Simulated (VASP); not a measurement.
Zn:

```
CELL_PARAMETERS angstrom
2.66000 0.00000 0.00000
-1.33000 2.30363 0.00000
0.00000 0.00000 4.93696
ATOMIC_POSITIONS crystal
Zn 0.33333 0.66667 0.75000
Zn 0.66667 0.33333 0.25000
```

```yaml
Program: VASP 6.6.1
Task: relaxation of cell and atoms
Functional: LDA
Potentials_or_basis: VASP PAW LDA potentials, release 64 (Zn)
Cutoff: 600 eV
k_mesh: 18 × 18 × 8
Occupations: gaussian, width 0.05 eV
Spin: no spin polarisation
```

At the start: pressure -8.2 GPa; volume 15.13 Å³/atom.

Task: How do energy, volume and symmetry change on relaxing?

Result: Over 4 steps the energy falls by 41.9 meV/atom and the volume is 13.70 Å³/atom (-9.4 %); space group P6_3/mmc (No. 194, to 0.1 Å) before and after.

The path:
```tsv
step	energy change (eV)	largest force (eV/Å)	pressure (GPa)	volume (Å³)
1	0.0000	0.0000	-8.15	30.25
2	-0.0817	0.0000	1.27	27.00
3	-0.0838	0.0000	0.22	27.34
4	-0.0839	0.0000	0.00	27.41
```

Final structure:
```
Zn
1.0
     2.56238    0.00000    0.00000
    -1.28119    2.21909    0.00000
     0.00000    0.00000    4.82038
Zn
2
Direct
  0.33333 0.66667 0.75000
  0.66667 0.33333 0.25000
```

The LDA cell relaxation behind this (2 atoms in its input) needed 2 min (wall time) on one MPI rank of Intel Xeon Platinum 8488C (Sapphire Rapids). Launch command: `mpirun -np 1 vasp_std > vasp.out`. The host was shared with other jobs.
